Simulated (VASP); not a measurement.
# SiGe2N (P-6m2) in VASP: further runs

Runs on SiGe2N. Level: PBE. Tasks: single point, relaxation of cell and atoms.

Everything below comes from runs of VASP 6.6.1. Logs are shortened: lines on timing, memory, paths and dates and some standing lists are left out, and cuts for length are marked.

## 1. The cell of the first run

Symmetry: P-6m2, No. 187, hexagonal system. The conventional cell has a = 3.003 Å, b = 3.003 Å, c = 7.474 Å, α = 90.00°, β = 90.00°, γ = 120.00°. Within 3.8 Å of Si (site symmetry -6m2) lie 6 Ge at 2.90 Å and 6 Si at 3.00 Å. Within 3.1 Å of Ge (site symmetry 3m) lie 3 N at 2.23 Å and 7 Ge at 2.82 to 3.00 Å and 3 Si at 2.90 Å. Within 3.1 Å of N (site symmetry -6m2) lie 6 Ge at 2.23 Å and 6 N at 3.00 Å.

The cell was generated, and may not be a known phase.

## 2. Single point, PBE

INCAR

```
PREC = Accurate ; ENCUT = 520
EDIFF = 1E-6 ; ISMEAR = 0
SIGMA = 0.1 ; LREAL = False
LASPH = True ; NELM = 100
ALGO = Normal ; ISIF = 2
LWAVE = False ; LCHARG = False
GGA = PE ; NBANDS = 26
```

KPOINTS

```
Automatic mesh
0
Gamma
  12 12 8
```

POSCAR

```
SiGe2N
1.0
    3.0034308046     -0.0000000024      0.0000000000
   -1.5017154002      2.6010473765      0.0000000000
    0.0000000000      0.0000000000      7.4740114733
Si Ge N
1 2 1
Direct
    0.0000000000      0.0000000000      0.0000000000
    0.6666666667      0.3333333333      0.6885013011
    0.6666666667      0.3333333333      0.3114986989
    0.3333333333      0.6666666667      0.5000000000
```

Potentials or basis: VASP PAW PBE potentials, release 64 (Si, Ge_d, N).

Started as:

```console
> cat potpaw_PBE.64/Si/POTCAR potpaw_PBE.64/Ge_d/POTCAR potpaw_PBE.64/N/POTCAR > POTCAR
> mpirun -np 1 vasp_std > vasp.out
```

OUTCAR:

```text
PREC = Accurate
   ENCUT = 520
   EDIFF = 1E-6
   ISMEAR = 0
   LREAL = False
   LASPH = True
   NELM = 100
   ISIF = 2
   GGA = PE

 ion  position               nearest neighbor table
   1  0.000  0.000  0.000-   2 2.90   3 2.90   2 2.90   3 2.90   2 2.90   3 2.90
   2  0.667  0.333  0.689-   4 2.23   4 2.23   4 2.23   3 2.82   1 2.90   1 2.90   1 2.90
   3  0.667  0.333  0.311-   4 2.23   4 2.23   4 2.23   2 2.82   1 2.90   1 2.90   1 2.90
   4  0.333  0.667  0.500-   2 2.23   3 2.23   2 2.23   3 2.23   2 2.23   3 2.23

  LATTYP: Found a hexagonal cell.
 ALAT       =     3.0034308046
 C/A-ratio  =     2.4884913153

  Lattice vectors:

 A1 = (   3.0034308046,  -0.0000000024,   0.0000000000)
 A2 = (  -1.5017154002,   2.6010473765,   0.0000000000)
 A3 = (   0.0000000000,   0.0000000000,   7.4740114733)

Analysis of symmetry for initial positions (statically):
=====================================================================
 Subroutine PRICEL returns:
 Original cell was already a primitive cell.

 Routine SETGRP: Setting up the symmetry group for a
 hexagonal supercell.

 Subroutine GETGRP returns: Found 12 space group operations
 (whereof 12 operations were pure point group operations)
 out of a pool of 24 trial point group operations.

The static configuration has the point symmetry D_3h.

Analysis of symmetry for dynamics (positions and initial velocities):
=====================================================================
 Subroutine PRICEL returns:
 Original cell was already a primitive cell.

 Routine SETGRP: Setting up the symmetry group for a
 hexagonal supercell.

 Subroutine GETGRP returns: Found 12 space group operations
 (whereof 12 operations were pure point group operations)
 out of a pool of 24 trial point group operations.

The dynamic configuration has the point symmetry D_3h.

 Subroutine INISYM returns: Found 12 space group operations
 (whereof 12 operations are pure point group operations),
 and found     1 'primitive' translations

----------------------------------------------------------------------------------------

                                     Primitive cell

  volume of cell :      58.3875

  direct lattice vectors                    reciprocal lattice vectors
     3.003430805 -0.000000002  0.000000000     0.332952568  0.192230255  0.000000000
    -1.501715400  2.601047376  0.000000000     0.000000000  0.384460510  0.000000000
     0.000000000  0.000000000  7.474011473     0.000000000  0.000000000  0.133796958

  length of vectors
     3.003430805  3.003430805  7.474011473     0.384460510  0.384460510  0.133796958

  position of ions in fractional coordinates (direct lattice)
     0.000000000  0.000000000  0.000000000
     0.666666667  0.333333333  0.688501301
     0.666666667  0.333333333  0.311498699
     0.333333333  0.666666667  0.500000000

  ion indices of the primitive-cell ions
   primitive index   ion index
                 1           1
                 2           2
                 3           3
                 4           4

----------------------------------------------------------------------------------------

 KPOINTS: Automatic mesh

Automatic generation of k-mesh.
 Grid dimensions read from file:
 generate k-points for:   12   12    8

 Generating k-lattice:

  Cartesian coordinates                     Fractional coordinates (reciprocal lattice)
     0.027746047  0.016019188  0.000000000     0.083333333  0.000000000  0.000000000
     0.000000000  0.032038376  0.000000000     0.000000000  0.083333333  0.000000000
     0.000000000  0.000000000  0.016724620     0.000000000  0.000000000  0.125000000

  Length of vectors
     0.032038376  0.032038376  0.016724620

  Shift w.r.t. Gamma in fractional coordinates (k-lattice)
     0.000000000  0.000000000  0.000000000

 Subroutine IBZKPT returns following result:
 ===========================================

 Found     95 irreducible k-points:

 Following reciprocal coordinates:
            Coordinates               Weight
  0.000000  0.000000  0.000000      1.000000
  0.083333  0.000000  0.000000      6.000000
  0.166667  0.000000  0.000000      6.000000
  0.250000 -0.000000  0.000000      6.000000
  0.333333  0.000000  0.000000      6.000000
  0.416667  0.000000  0.000000      6.000000
[... 16 lines left out ...]
  0.250000 -0.000000  0.125000     12.000000
  0.333333  0.000000  0.125000     12.000000
 [... further k-points ...]
   k-points           NKPTS =     95   k-points in BZ     NKDIM =     95   number of bands    NBANDS=     26
   number of dos      NEDOS =    301   number of ions     NIONS =      4
   total plane-waves  NPLWV =  32256
   dimension x,y,z NGX =    24 NGY =   24 NGZ =   56
   dimension x,y,z NGXF=    48 NGYF=   48 NGZF=  112
   ions per type =               1   2   1
   NGX,Y,Z   is equivalent  to a cutoff of  13.28, 13.28, 12.46 a.u.
   NGXF,Y,Z  is equivalent  to a cutoff of  26.57, 26.57, 24.91 a.u.
 SYSTEM =  unknown system
   PREC   = accura    normal or accurate (medium, high low for compatibility)
   ISTART =      0    job   : 0-new  1-cont  2-samecut
   ICHARG =      2    charge: 1-file 2-atom 10-const
   ISPIN  =      1    spin polarized calculation?
   LNONCOLLINEAR =      F non collinear calculations
   LSORBIT =      F    spin-orbit coupling
   LASPH  =      T    aspherical Exc in radial PAW
   ENCUT  =  520.0 eV  38.22 Ry    6.18 a.u.   5.58  5.58 13.90*2*pi/ulx,y,z
   NELM   =    100;   NELMIN=  2; NELMDL= -5     # of ELM steps
   EDIFF  = 0.1E-05   stopping-criterion for ELM
   LREAL  =      F    real-space projection
   EDIFFG = 0.1E-04   stopping-criterion for IOM
   NSW    =      0    number of steps for IOM
   IBRION =     -1    ionic relax: 0-MD 1-quasi-New 2-CG
   NFREE  =      0    steps in history (QN), initial steepest desc. (CG)
   ISIF   =      2    stress and relaxation
   ISYM   =      2    0-nonsym 1-usesym 2-fastsym
   POTIM  = 0.5000    time-step for ionic-motion
   TEBEG  =    0.0;   TEEND  =   0.0 temperature during run
   PSTRESS=    0.0 pullay stress
   NELECT =      37.0000    total number of electrons
   NUPDOWN=      -1.0000    fix difference up-down
   EMIN   =  10.00;   EMAX   =-10.00  energy-range for DOS
   EFERMI =   0.00;   METHOD = LEGACY
   ISMEAR =     0;   SIGMA  =   0.10  broadening in eV -4-tet -1-fermi 0-gaus
   EFERMI_NEDOS =   21; number of points for ismear=-14 and -15
   IALGO  =     38    algorithm
   IMIX   =      4    mixing-type and parameters
     AMIX     =   0.40;   BMIX     =  1.00
     AMIX_MAG =   1.60;   BMIX_MAG =  1.00
  volume/ion in A,a.u.               =      14.60        98.50
  Fermi-wavevector in a.u.,A,eV,Ry     =   1.406163  2.657262 26.902705  1.977293
  Thomas-Fermi vector in A             =   2.528551
   LORBIT       =      0    0 simple, 1 ext, 2 COOP (PROOUT), +10 PAW based schemes
   GGA     = PE    functional components
   LHFCALC =     F    Hartree Fock is set to
   AEXX    =    0.0000 exact exchange contribution
   IVDW    =     0    specifies the selected vdW correction
   LEPSILON=     F    determine dielectric tensor
   LRPA    =     F    only Hartree local field effects (RPA)
 non-spin polarized calculation
 Gauss-broadening in eV      SIGMA  =   0.10
  energy-cutoff  :      520.00
  volume of cell :       58.39
 maximum number of plane-waves:      1606
 NGX is ok and might be reduce to    24

 number of electron      37.0000003 magnetization

 Free energy of the ion-electron system (eV)
  ---------------------------------------------------
  ext. energy  EPLUGINS =         0.00000000
  ---------------------------------------------------
  free energy    TOTEN  =       -20.22499947 eV

  energy without entropy =      -20.21626969  energy(sigma->0) =      -20.22063458

 E-fermi :   7.8449     XC(G=0): -11.4606

 val. band max:        7.8364154944   @ k =   0.3333   0.1667   0.3750
 cond. band min:       7.8731566351   @ k =   0.3333   0.0833   0.2500
 fundamental gap:      0.0367411407
 Fermi energy:         7.8449073882

 k-point     1 :       0.0000    0.0000    0.0000
  band No.  band energies     occupation
      1     -17.2723      2.00000
      2     -17.2355      2.00000
      3     -17.2355      2.00000
      4     -17.2287      2.00000
      5     -17.2287      2.00000
      6     -17.1975      2.00000
[... 18 lines left out ...]
     25      15.5733      0.00000
     26      17.5007      0.00000

 k-point     2 :       0.0833    0.0000    0.0000
  band No.  band energies     occupation
      1     -17.2693      2.00000
      2     -17.2371      2.00000
      3     -17.2300      2.00000
      4     -17.2297      2.00000
      5     -17.2230      2.00000
      6     -17.1936      2.00000
[... 18 lines left out ...]
     25      15.7240      0.00000
     26      17.0431      0.00000

 k-point     3 :       0.1667    0.0000    0.0000
  band No.  band energies     occupation
      1     -17.2637      2.00000
      2     -17.2395      2.00000
      3     -17.2351      2.00000
      4     -17.2141      2.00000
      5     -17.2076      2.00000
      6     -17.2033      2.00000
[... 18 lines left out ...]
     25      15.8841      0.00000
     26      16.2481      0.00000

 k-point     4 :       0.2500   -0.0000    0.0000
  band No.  band energies     occupation
      1     -17.2661      2.00000
      2     -17.2432      2.00000
      3     -17.2366      2.00000
      4     -17.2174      2.00000
      5     -17.1969      2.00000
      6     -17.1869      2.00000
[... 18 lines left out ...]
     25      15.1674      0.00000
     26      15.6669      0.00000
[... 496 lines left out ...]
      1     -17.2636      2.00000
      2     -17.2394      2.00000
      3     -17.2351      2.00000
      4     -17.2141      2.00000
      5     -17.2076      2.00000
      6     -17.2033      2.00000
[... 18 lines left out ...]
     25      15.8552      0.00000
     26      16.0112      0.00000

 k-point    23 :       0.2500   -0.0000    0.1250
  band No.  band energies     occupation
      1     -17.2660      2.00000
      2     -17.2432      2.00000
      3     -17.2365      2.00000
      4     -17.2174      2.00000
      5     -17.1969      2.00000
      6     -17.1869      2.00000
[... 18 lines left out ...]
     25      15.0910      0.00000
     26      15.5662      0.00000

 k-point    24 :       0.3333    0.0000    0.1250
  band No.  band energies     occupation
      1     -17.2760      2.00000
      2     -17.2519      2.00000
      3     -17.2420      2.00000
      4     -17.2154      2.00000
      5     -17.1972      2.00000
      6     -17.1912      2.00000
[... 18 lines left out ...]
     25      14.3127      0.00000
     26      14.9578      0.00000

 [... further k-points ...]

------------------------ aborting loop because EDIFF is reached ----------------------------------------

  FORCE on cell =-STRESS in cart. coord.  units (eV):
  Direction    XX          YY          ZZ          XY          YZ          ZX
  --------------------------------------------------------------------------------------
  -------------------------------------------------------------------------------------
  Total        0.0131524      0.0131524      0.0442277      0.0000000     -0.0000000      0.0000000
  in kB        0.3609089      0.3609089      1.2136272      0.0000000     -0.0000000      0.0000000
  external PRESSURE =       0.6451483 kB  Pullay stress =       0.0000000 kB

 VOLUME and BASIS-vectors are now :
 -----------------------------------------------------------------------------
  energy-cutoff  :      520.00
  volume of cell :       58.39
      direct lattice vectors                 reciprocal lattice vectors
     3.003430805 -0.000000002  0.000000000     0.332952568  0.192230255  0.000000000
    -1.501715400  2.601047376  0.000000000     0.000000000  0.384460510  0.000000000
     0.000000000  0.000000000  7.474011473     0.000000000  0.000000000  0.133796958

 POSITION                                       TOTAL-FORCE (eV/Angst)
 -----------------------------------------------------------------------------------
      0.00000      0.00000      0.00000        -0.000000      0.000000      0.000000
      1.50172      0.86702      5.14587         0.000000     -0.000000      0.029524
      1.50172      0.86702      2.32814         0.000000      0.000000     -0.029524
      0.00000      1.73403      3.73701        -0.000000      0.000000      0.000000
 -----------------------------------------------------------------------------------
    total drift:                               -0.000000      0.000000      0.000000

  FREE ENERGIE OF THE ION-ELECTRON SYSTEM (eV)
  ---------------------------------------------------
  free  energy   TOTEN  =       -20.2249994679 eV

  energy  without entropy=      -20.2162696889  energy(sigma->0) =      -20.22063458
```

Run time: 50 s. Hardware: 1 thread of Intel Xeon 6975P-C (Granite Rapids), shared host; peak memory 0.26 GiB.

What came out:

```yaml
Free_energy: -20.2250 eV
Pressure: 0.1 GPa
Largest_force: 0.030 eV/Å
Band_gap_on_the_k_mesh: zero (an odd number of electrons rules out a gap without spin polarisation)
```

Forces on the atoms (eV/Å):
```
Si   0.000  0.000  0.000
Ge   0.000  0.000  0.030
Ge   0.000  0.000 -0.030
N    0.000  0.000  0.000
```

Stress tensor (GPa, compression positive):
```
0.04 0.00 0.00
0.00 0.04 0.00
0.00 0.00 0.12
```

Caveat: an odd number of electrons without spin polarisation forces a metal; a magnetic or distorted state may lie lower.

[end of part 1 of 2]

The gap in the log of VASP goes by the Fermi energy; the results here count the filled bands.